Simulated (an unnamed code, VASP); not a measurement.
# One calculation of As, two programs

INCAR

```
SYSTEM = As
PREC = Accurate
ENCUT = 600
EDIFF = 1E-7
ISMEAR = 0
SIGMA = 0.1
LREAL = .False.
LASPH = .True.
NELM = 80
ALGO = Normal
ISIF = 3
LWAVE = .False.
LCHARG = .False.
GGA = PE
IBRION = 2
NSW = 90
EDIFFG = -0.04
```

File KPOINTS:

```
Automatic mesh
0
Gamma
  4 4 4
  0 0 0
```

POSCAR

```
As
1.0
    4.7600000000      0.0000000000      0.0000000000
    0.0000000000      4.7600000000      0.0000000000
    0.0000000000      0.0000000000      4.7600000000
As
7
Direct
    0.5000000000      0.5000000000      0.0000000000
    0.0000000000      0.5000000000      0.5000000000
    0.5000000000      0.0000000000      0.5000000000
    0.5000000000      0.5000000000      0.5000000000
    0.5000000000      0.0000000000      0.0000000000
    0.0000000000      0.5000000000      0.0000000000
    0.0000000000      0.0000000000      0.5000000000
```

Input for the unnamed code:

```yaml
crystal:
  lattice:
    - [4.76, 0.0, 0.0]
    - [0.0, 4.76, 0.0]
    - [0.0, 0.0, 4.76]
  atoms:
    - { symbol: As, position: [0.5, 0.5, 0.0] }
    - { symbol: As, position: [0.0, 0.5, 0.5] }
    - { symbol: As, position: [0.5, 0.0, 0.5] }
    - { symbol: As, position: [0.5, 0.5, 0.5] }
    - { symbol: As, position: [0.5, 0.0, 0.0] }
    - { symbol: As, position: [0.0, 0.5, 0.0] }
    - { symbol: As, position: [0.0, 0.0, 0.5] }
basis:
  ecutwfc: 420
kpoints:
  mp_grid: { grid: [4, 4, 4] }
hamiltonian:
  xc: pbe
scf:
  occupations: { method: gaussian, width: 0.1 }
  lower_state_search: "off"
output:
  forces: true
  stress: true
  eigenvalues: true
relax:
  adjacent_minimum: "off"
  f_tol: 0.04
  max_steps: 70
  cell: { stress_tol: 0.4 }
```

Alike in both runs: task relaxation of cell and atoms; functional PBE; k mesh 4 × 4 × 4; occupations gaussian, width 0.1 eV; no spin polarisation.

```csv
,VASP,unnamed code
version,VASP 6.6.1,unnamed code
potentials or method,"VASP PAW PBE potentials, release 64 (As), cutoff 600 eV","scalar-relativistic, plane waves, PAW"
valence electrons in the cell,35,105
```

VASP gave:

```
gap on the k mesh at the Fermi level, each at its own relaxed structure (eV) : none
relaxed volume (Å³/atom)                                                     : 22.00
relaxed cell length with the largest relative difference (Å)                 : 5.360
```

Q: Which values does the unnamed code return?

A: gap on the k mesh at the Fermi level, each at its own relaxed structure (eV): none; relaxed volume (Å³/atom): 21.85; relaxed cell length with the largest relative difference (Å): 5.348.

A gap of «none» marks a metal or a gap that the smearing closes. VASP's potentials hold 35 valence electrons a cell and the unnamed code's 105, so a difference there can come from the potentials and not from the codes.

Noted on VASP's run: the volume moved by over 15 %.

Cost of the runs:

- unnamed code: 22 s of wall time on 1 thread of an Intel Xeon Platinum 8559C (Emerald Rapids), started by `dft run input.yaml --threads 1 --pin off --max-ram 2048MiB --backend cpu --events-out ev --progress --plain --runs-dir out`.

Each run was timed once on a shared host, so it is rough. The unnamed code's time covers its whole relaxation, of 8 steps. The unnamed code was a development build.
